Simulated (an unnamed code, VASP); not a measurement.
**Li2Se in VASP and in the unnamed code**

Contents of POSCAR:

```
Li2Se
1.0
    0.0000000000      2.9726950700      2.9726950700
    2.9726950700      0.0000000000      2.9726950700
    2.9726950700      2.9726950700      0.0000000000
Li Se
2 1
Direct
    0.2500000000      0.2500000000      0.2500000000
    0.7500000000      0.7500000000      0.7500000000
    0.0000000000      0.0000000000      0.0000000000
```

INCAR.step1

```
PREC = Accurate
ENCUT = 720
ISMEAR = -1
SIGMA = 0.02
LREAL = F
LASPH = T
NELM = 120
GGA = PE
ALGO = Normal
EDIFF = 1E-5
LWAVE = T
LCHARG = F
GGA_COMPAT = F
IBRION = 2
EDIFFG = -0.01
NELMIN = 4
NSW = 100
```

File INCAR.step2:

```
PREC = Accurate
ENCUT = 720
EDIFF = 1E-7
ISMEAR = -1
SIGMA = 0.02
LREAL = F
LASPH = T
NELM = 120
ALGO = Normal
ISIF = 2
LWAVE = F
LCHARG = F
METAGGA = R2SCAN
LMIXTAU = T
IBRION = 2
NSW = 50
EDIFFG = -0.01
ISTART = 1
GGA_COMPAT = F
NELMIN = 4
```

Contents of KPOINTS:

```
regular mesh
0
Gamma
  8 8 8
```

Input for the unnamed code:

```yaml
crystal:
  lattice:
    - [0.0, 2.97269507, 2.97269507]
    - [2.97269507, 0.0, 2.97269507]
    - [2.97269507, 2.97269507, 0.0]
  atoms:
    - { symbol: Li, position: [0.25, 0.25, 0.25] }
    - { symbol: Li, position: [0.75, 0.75, 0.75] }
    - { symbol: Se, position: [0.0, 0.0, 0.0] }
  symmetry: { tolerance: 0.0003 }
hamiltonian:
  xc: r2scan
  pseudopotentials: { kind: paw, paw: { folder: soft_1 } }
basis:
  ecutwfc: 500
magnetization:
  spin_polarized: false
scf:
  occupations: { method: fermi_dirac, width: 0.02 }
kpoints:
  mp_grid: { grid: [8, 8, 8], shift: [0, 0, 0] }
  band_path:
    path:
      - [0.0, 0.0, 0.0]
      - [0.5, 0.0, 0.5]
      - [0.625, 0.25, 0.625]
      - [0.375, 0.375, 0.75]
      - [0.0, 0.0, 0.0]
      - [0.5, 0.5, 0.5]
      - [0.5, 0.25, 0.75]
      - [0.5, 0.0, 0.5]
    npoints: 10
output:
  forces: true
  stress: true
  eigenvalues: true
  write_potential: true
  elf: true
  volumetric_format: npy
  dos: { e_range: [-12, 8], de: 0.05 }
relax:
  max_steps: 30
```

Alike in both runs: task relaxation of the atoms; functional r2SCAN; k mesh 8 × 8 × 8; occupations fermi-dirac, width 0.02 eV; no spin polarisation.

|  | VASP | unnamed code |
| --- | --- | --- |
| version | VASP 6.6.1 | unnamed code |
| potentials or method | VASP PAW PBE potentials, release 64 (Li_sv, Se) | PAW plane waves |
| plane-wave cutoff (eV) | 720 | 500 |
| valence electrons in the cell | 12 | 22 |

VASP gave:

| Property | Result |
| --- | --- |
| gap on the k mesh at the Fermi level, each at its own relaxed structure (eV) | 3.44 |

Q: Which values does the unnamed code return?

A: gap on the k mesh at the Fermi level, each at its own relaxed structure (eV): 3.46.

VASP's potentials were made for PBE, not for r2SCAN. VASP's potentials hold 12 valence electrons a cell and the unnamed code's 22, so a difference there can come from the potentials and not from the codes. The unnamed code's warnings: stress scf threshold loose.

Noted on VASP's run: the relaxation stopped at its first step, so nothing moved.

Time and hardware:

|  | VASP | unnamed code |
| --- | --- | --- |
| wall time | not given | 3.5 s |
| run on | 1 core | 2 threads |
| processor | virtual AMD Turin | AMD EPYC 9R14 (Zen 4) |
| launch command | `mpirun -np 1 vasp_std > vasp.out` | `dft run input.yaml --threads 2 --pin off --max-ram 5632MiB --backend cpu --events-out ev --progress --plain --runs-dir out` |

Each run was timed once on a shared host, so it is rough. The unnamed code's time covers its whole relaxation. The unnamed code was a development build.
